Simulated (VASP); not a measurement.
# Hf (P6_3/mmc) in VASP: a series of runs

The runs below take Hf through vibrations by perturbation theory, elastic constants, with PBEsol, LDA, PBE.

Program: VASP 6.6.1. These are calculated values, not measurements. Logs are shortened: lines on timing, memory, paths and dates and some standing lists are left out, and cuts for length are marked.

### Step 1. The cell of the first run

The structure is hexagonal, space group P6_3/mmc (No. 194). Conventional cell: a = 3.197 Å, b = 3.197 Å, c = 5.058 Å, α = 90.00°, β = 90.00°, γ = 120.00°. Hf (site symmetry -6m2) has 12 Hf at 3.13 to 3.20 Å within 4.1 Å.

### Step 2. Vibrations by perturbation theory, PBEsol

Input file INCAR:

```
  PREC = Accurate
  ENCUT = 520
  EDIFF = 1E-8
  ISMEAR = -1
  SIGMA = 0.05
  LREAL = F
  LASPH = T
  NELM = 60
  ALGO = Fast
  ISIF = 2
  LWAVE = F
  LCHARG = T
  GGA = PS
  NBANDS = 17
  IBRION = 8
  NSW = 1
```

Input file KPOINTS:

```
Automatic mesh
0
Gamma
  7 7 4
```

Input file POSCAR:

```
Hf
1.0
    3.1967000000      0.0000000000      0.0000000000
   -1.5983500000      2.7684234083      0.0000000000
    0.0000000000      0.0000000000      5.0578000000
Hf
2
Direct
    0.6666666667      0.3333333333      0.7500000000
    0.3333333333      0.6666666667      0.2500000000
```

Potentials or basis: VASP PAW PBE potentials, release 64 (Hf_pv).

Launch:

```
> cat potpaw_PBE.64/Hf_pv/POTCAR > POTCAR
> mpirun -np 1 vasp_std > vasp.out
```

OUTCAR:

```text
PREC = Accurate
   ENCUT = 520
   EDIFF = 1E-8
   ISMEAR = -1
   LREAL = F
   LASPH = T
   NELM = 60
   ISIF = 2
   GGA = PS
   IBRION = 8
   NSW = 1

 ion  position               nearest neighbor table
   1  0.667  0.333  0.750-   2 3.13   2 3.13   2 3.13   2 3.13   2 3.13   2 3.13
   2  0.333  0.667  0.250-   1 3.13   1 3.13   1 3.13   1 3.13   1 3.13   1 3.13

  LATTYP: Found a hexagonal cell.
 ALAT       =     3.1967000000
 C/A-ratio  =     1.5821941377

  Lattice vectors:

 A1 = (   3.1967000000,   0.0000000000,   0.0000000000)
 A2 = (  -1.5983500000,   2.7684234083,   0.0000000000)
 A3 = (   0.0000000000,   0.0000000000,   5.0578000000)

Analysis of symmetry for initial positions (statically):
=====================================================================
 Subroutine PRICEL returns:
 Original cell was already a primitive cell.

 Routine SETGRP: Setting up the symmetry group for a
 hexagonal supercell.

 Subroutine GETGRP returns: Found 24 space group operations
 (whereof 12 operations were pure point group operations)
 out of a pool of 24 trial point group operations.

The static configuration has the point symmetry D_3d.
 The point group associated with its full space group is D_6h.

Analysis of symmetry for dynamics (positions and initial velocities):
=====================================================================
 Subroutine PRICEL returns:
 Original cell was already a primitive cell.

 Routine SETGRP: Setting up the symmetry group for a
 hexagonal supercell.

 Subroutine GETGRP returns: Found 24 space group operations
 (whereof 12 operations were pure point group operations)
 out of a pool of 24 trial point group operations.

The dynamic configuration has the point symmetry D_3d.
 The point group associated with its full space group is D_6h.

 Subroutine INISYM returns: Found 24 space group operations
 (whereof 12 operations are pure point group operations),
 and found     1 'primitive' translations

----------------------------------------------------------------------------------------

                                     Primitive cell

  volume of cell :      44.7606

  direct lattice vectors                    reciprocal lattice vectors
     3.196700000  0.000000000  0.000000000     0.312822598  0.180608211  0.000000000
    -1.598350000  2.768423408  0.000000000     0.000000000  0.361216423  0.000000000
     0.000000000  0.000000000  5.057800000     0.000000000  0.000000000  0.197714421

  length of vectors
     3.196700000  3.196700000  5.057800000     0.361216423  0.361216423  0.197714421

  position of ions in fractional coordinates (direct lattice)
     0.666666667  0.333333333  0.750000000
     0.333333333  0.666666667  0.250000000

  ion indices of the primitive-cell ions
   primitive index   ion index
                 1           1
                 2           2

----------------------------------------------------------------------------------------

 KPOINTS: Automatic mesh

Automatic generation of k-mesh.
 Grid dimensions read from file:
 generate k-points for:    7    7    4

 Generating k-lattice:

  Cartesian coordinates                     Fractional coordinates (reciprocal lattice)
     0.044688943  0.025801173  0.000000000     0.142857143 -0.000000000  0.000000000
     0.000000000  0.051602346  0.000000000     0.000000000  0.142857143  0.000000000
     0.000000000  0.000000000  0.049428605     0.000000000  0.000000000  0.250000000

  Length of vectors
     0.051602346  0.051602346  0.049428605
[... 79 lines left out ...]
   LHFCALC =     F    Hartree Fock is set to
   AEXX    =    0.0000 exact exchange contribution
   IVDW    =     0    specifies the selected vdW correction
   LEPSILON=     F    determine dielectric tensor
   LRPA    =     F    only Hartree local field effects (RPA)
 non-spin polarized calculation
 RMM-DIIS sequential band-by-band and
  energy-cutoff  :      520.00
  volume of cell :       44.76
 maximum number of plane-waves:      1222
 NGX is ok and might be reduce to    24
   NGX = 11   NGY = 11   NGZ = 19

--------------------------------------- Ionic step        1  -------------------------------------------

 number of electron      20.0000004 magnetization

 Free energy of the ion-electron system (eV)
  ---------------------------------------------------
  ext. energy  EPLUGINS =         0.00000000
  ---------------------------------------------------
  free energy    TOTEN  =       -20.98883018 eV

  energy without entropy =      -20.97615027  energy(sigma->0) =      -20.98249022

 E-fermi :   4.8208     XC(G=0): -11.3895

 val. band max:        4.7471967341   @ k =   0.2857   0.2857   0.2500
 cond. band min:       4.8575901819   @ k =   0.0000   0.0000   0.2500
 fundamental gap:      0.1103934477
 Fermi energy:         4.8207678062

 k-point     1 :       0.0000    0.0000    0.0000
  band No.  band energies     occupation
      1     -26.2673      2.00000
      2     -25.5341      2.00000
      3     -25.5341      2.00000
      4     -25.4056      2.00000
      5     -25.4056      2.00000
      6     -25.3952      2.00000
[... 459 lines left out ...]
      6     -25.5394      2.00000
[... 9 lines left out ...]
     16      10.1360      0.00000
     17      12.5551      0.00000

------------------------ aborting loop because EDIFF is reached ----------------------------------------

  FORCE on cell =-STRESS in cart. coord.  units (eV):
  Direction    XX          YY          ZZ          XY          YZ          ZX
  --------------------------------------------------------------------------------------
  -------------------------------------------------------------------------------------
  Total       -1.1962763     -1.1962763     -0.8809079      0.0000000      0.0000000      0.0000000
  in kB      -42.8199373    -42.8199373    -31.5315293      0.0000000      0.0000000      0.0000000
  external PRESSURE =     -39.0571346 kB  Pullay stress =       0.0000000 kB

 VOLUME and BASIS-vectors are now :
 -----------------------------------------------------------------------------
  energy-cutoff  :      520.00
  volume of cell :       44.76
      direct lattice vectors                 reciprocal lattice vectors
     3.196700000  0.000000000  0.000000000     0.312822598  0.180608211  0.000000000
    -1.598350000  2.768423408  0.000000000     0.000000000  0.361216423  0.000000000
     0.000000000  0.000000000  5.057800000     0.000000000  0.000000000  0.197714421

 POSITION                                       TOTAL-FORCE (eV/Angst)
 -----------------------------------------------------------------------------------
      1.59835      0.92281      3.79335         0.000000      0.000000      0.000000
     -0.00000      1.84562      1.26445        -0.000000     -0.000000      0.000000
 -----------------------------------------------------------------------------------
    total drift:                               -0.000000      0.000000     -0.000000

  FREE ENERGIE OF THE ION-ELECTRON SYSTEM (eV)
  ---------------------------------------------------
  free  energy   TOTEN  =       -20.9888301809 eV

  energy  without entropy=      -20.9761502680  energy(sigma->0) =      -20.98249022

[... ionic steps 2 to 3 ...]

--------------------------------------- Ionic step        4  -------------------------------------------

------------------------ aborting loop because EDIFF is reached ----------------------------------------

[... ionic steps 5 to 5 ...]

--------------------------------------- Ionic step        6  -------------------------------------------

 Free energy of the ion-electron system (eV)
  ---------------------------------------------------
  ---------------------------------------------------
  free energy    TOTEN  =        -0.25208049 eV

  energy without entropy =       -0.25208049

------------------------ aborting loop because EDIFF is reached ----------------------------------------

 INTERNAL STRAIN TENSOR  FOR ION    1  DIRECTION 3   (eV/Angst):
 -----------------------------------------------------------------------------
    -0.06276  0.00000 -0.00000
    -0.00000 -0.06276  0.00000
    -0.00000  0.00000  0.12392

 INTERNAL STRAIN TENSOR FOR ION    2 for displacements in x,y,z  (eV/Angst):
          X           Y           Z          XY          YZ          ZX
  --------------------------------------------------------------------------------
  x     0.00000    -0.00000     0.00000    -4.03568     0.00000     0.00000
  y    -4.03568     4.03568     0.00000     0.00000     0.00000     0.00000
  z     0.00000    -0.00000     0.00000     0.00000     0.00000     0.00000

 SECOND DERIVATIVES (NOT SYMMETRIZED)
 ------------------------------------
               1X          1Y          1Z          2X          2Y          2Z
  1X    -1.338163    0.000000    0.000000    1.338163    0.000000    0.000000
  1Y    -0.000000   -1.338163    0.000000    0.000000    1.338163    0.000000
  1Z     0.000000    0.000000   -2.848344   -0.000000   -0.000000    2.848344
  2X     1.338163    0.000000    0.000000   -1.338163    0.000000    0.000000
  2Y     0.000000    1.338163    0.000000   -0.000000   -1.338163    0.000000
  2Z    -0.000000   -0.000000    2.848344    0.000000    0.000000   -2.848344

 Eigenvectors and eigenvalues of the dynamical matrix
 ----------------------------------------------------

   1 f  =    2.792898 THz    17.548293 2PiTHz   93.161036 cm-1    11.550491 meV
             X         Y         Z           dx          dy          dz
      1.598350  0.922808  3.793350     0.000000    0.000000   -0.707107
     -0.000000  1.845616  1.264450    -0.000000    0.000000    0.707107
[... 16 lines left out ...]
   5 f  =    0.000000 THz     0.000000 2PiTHz    0.000000 cm-1     0.000000 meV
             X         Y         Z           dx          dy          dz
      1.598350  0.922808  3.793350    -0.000000   -0.000000    0.707107
     -0.000000  1.845616  1.264450     0.000000    0.000000    0.707107

   6 f/i=    0.000000 THz     0.000000 2PiTHz    0.000001 cm-1     0.000000 meV
             X         Y         Z           dx          dy          dz
      1.598350  0.922808  3.793350    -0.681219   -0.189579   -0.000000
     -0.000000  1.845616  1.264450    -0.681219   -0.189579    0.000000

--------------------------------------------------------------------------------------------------------

 ELASTIC MODULI CONTR FROM IONIC RELAXATION (kBar)
 Direction    XX          YY          ZZ          XY          YZ          ZX
 --------------------------------------------------------------------------------
 XX        -435.6517    435.6517      0.0000     -0.0000      0.0000      0.0000
 YY         435.6517   -435.6517      0.0000      0.0000      0.0000      0.0000
 ZZ           0.0000      0.0000      0.0000      0.0000      0.0000      0.0000
 XY          -0.0000      0.0000      0.0000   -435.6517      0.0000      0.0000
 YZ           0.0000      0.0000      0.0000      0.0000      0.0000      0.0000
 ZX           0.0000      0.0000      0.0000      0.0000      0.0000      0.0000
 --------------------------------------------------------------------------------
```

Wall time 4.1 min (1 thread of Intel Xeon 8259CL, shared host); peak memory 0.25 GiB.

What came out:

- Highest phonon frequency at Γ: 93 cm⁻¹

Phonon frequencies in cm⁻¹ (negative: imaginary):
| q point | frequencies |
| --- | --- |
| (0.000, 0.000, 0.000) | 0 0 0 64 64 93 |

Caveat: the cell stands under pressure or tension, which shifts response properties; the PAW data sets were made with another functional, which shifts forces and pressure a little; spin-orbit coupling is left out, which moves the levels of the heavy elements.

### Step 3. Elastic constants, LDA

Input file INCAR:

```
SYSTEM = Hf
PREC     = Accurate       ! precision mode
ENCUT    = 600            ! plane-wave cutoff, eV
EDIFF    = 1E-8           ! SCF threshold, eV
ISMEAR   = -1             ! smearing method
SIGMA    = 0.05           ! smearing width, eV
LREAL    = .False.        ! projectors in reciprocal space
LASPH    = .True.         ! aspherical terms in the spheres
NELM     = 60             ! most SCF steps
ALGO     = Fast           ! electronic algorithm
ISIF     = 3              ! what is computed and relaxed
LWAVE    = .False.        ! write WAVECAR
LCHARG   = .True.         ! write CHGCAR
GGA      = CA             ! functional
IBRION   = 6              ! ionic algorithm
NFREE    = 2            
POTIM    = 0.015          ! step
NSW      = 1              ! ionic steps
```

Input file KPOINTS:

```
regular mesh
0
Gamma
  7 7 4
  0 0 0
```

POSCAR is that of step 2.

Potentials or basis: VASP PAW LDA potentials, release 64 (Hf_pv).

Launch:

```
> cat potpaw_LDA.64/Hf_pv/POTCAR > POTCAR
> mpirun -np 1 vasp_std > vasp.out
```

Wall time 15 min (1 thread of Intel Xeon 8259CL, shared host); peak memory 0.25 GiB.

The run converged. Its results:

```
Voigt bulk modulus            : 95 GPa
Highest phonon frequency at Γ : 76 cm⁻¹
```

Phonon frequencies in cm⁻¹ (negative: imaginary):
```tsv
q point	frequencies
(0.000, 0.000, 0.000)	0 0 0 59 59 76
```

Elastic tensor in Voigt notation (GPa, in the Cartesian axes of the cell as first typed):
```
125  99  64   0   0   0
 99 125  64   0   0   0
 64  64 153   0   0   0
  0   0   0  47   0   0
  0   0   0   0  47   0
  0   0   0   0   0  13
```

Clamped-ion elastic tensor (GPa):
```
165  59  64   0   0   0
 59 165  64   0   0   0
 64  64 153   0   0   0
  0   0   0  47   0   0
  0   0   0   0  47   0
  0   0   0   0   0  53
```

Pressure term: the pressures along x, y and z are −7.6, −7.6 and −6.9 GPa, from the first "in kB" line of OUTCAR. That line isn't among those quoted here. With IBRION = 6, VASP's tables follow a convention in which the nine constants of the upper-left block (C11, C12, …, C33) lack the cell's pressure, while stability, moduli and sound speeds follow from the slopes of stress against strain, which include it. So each of those nine had the mean of the pressures along its two axes added, and the others, such as C44, are unchanged. For a stress that isn't hydrostatic this is approximate, and the constants may still be off by about 0.77 GPa. That makes C11 125 GPa in place of 132, and the Voigt bulk modulus 95 GPa in place of 103.

Caveat: the cell is under stress, which shifts elastic constants; spin-orbit coupling is left out, which moves the levels of the heavy elements.

### Step 4. Elastic constants, PBE

Input file INCAR:

```
PREC = Accurate ; ENCUT = 600
EDIFF = 1E-8 ; ISMEAR = -1
SIGMA = 0.05 ; LREAL = F
LASPH = T ; NELM = 100
ALGO = Normal ; ISIF = 3
LWAVE = F ; LCHARG = T
GGA = PE ; NBANDS = 17
IBRION = 6 ; NFREE = 2
POTIM = 0.015 ; NSW = 1
```

Input file KPOINTS:

```
regular mesh
0
Gamma
  7 7 4
```

POSCAR is that of step 3.

Potentials or basis: VASP PAW PBE potentials, release 64 (Hf_pv).

Launch:

```
> cat potpaw_PBE.64/Hf_pv/POTCAR > POTCAR
> mpirun -np 1 vasp_std > vasp.out
```

Run time: 12 min. Hardware: 1 thread of Intel Xeon 8259CL, shared host; peak memory 0.26 GiB.

Results (log left out):

```yaml
Voigt_bulk_modulus: 112 GPa
Highest_phonon_frequency_at_Γ: 102 cm⁻¹
```

Phonon frequencies in cm⁻¹ (negative: imaginary):
```
              q point      frequencies
(0.000, 0.000, 0.000)  0 0 0 66 66 102
```

Elastic tensor in Voigt notation (GPa, in the Cartesian axes of the cell as first typed):
```
160 102  71   0   0   0
102 160  71   0   0   0
 71  71 202   0   0   0
  0   0   0  55   0   0
  0   0   0   0  55   0
  0   0   0   0   0  29
```

Clamped-ion elastic tensor (GPa):
```
198  64  71   0   0   0
 64 198  71   0   0   0
 71  71 202   0   0   0
  0   0   0  55   0   0
  0   0   0   0  55   0
  0   0   0   0   0  67
```

Pressure term: here the pressures along x, y and z are 0.12, 0.12 and 1.4 GPa, so each of the nine constants of the upper-left block (C11, C12, …, C33) had the mean of the pressures along its two axes added. For a stress that isn't hydrostatic this is approximate, and the constants may still be off by about 1.3 GPa. That makes C11 160 GPa in place of 159, and the Voigt bulk modulus 112 GPa in place of 111.

Caveat: spin-orbit coupling is left out, which moves the levels of the heavy elements.
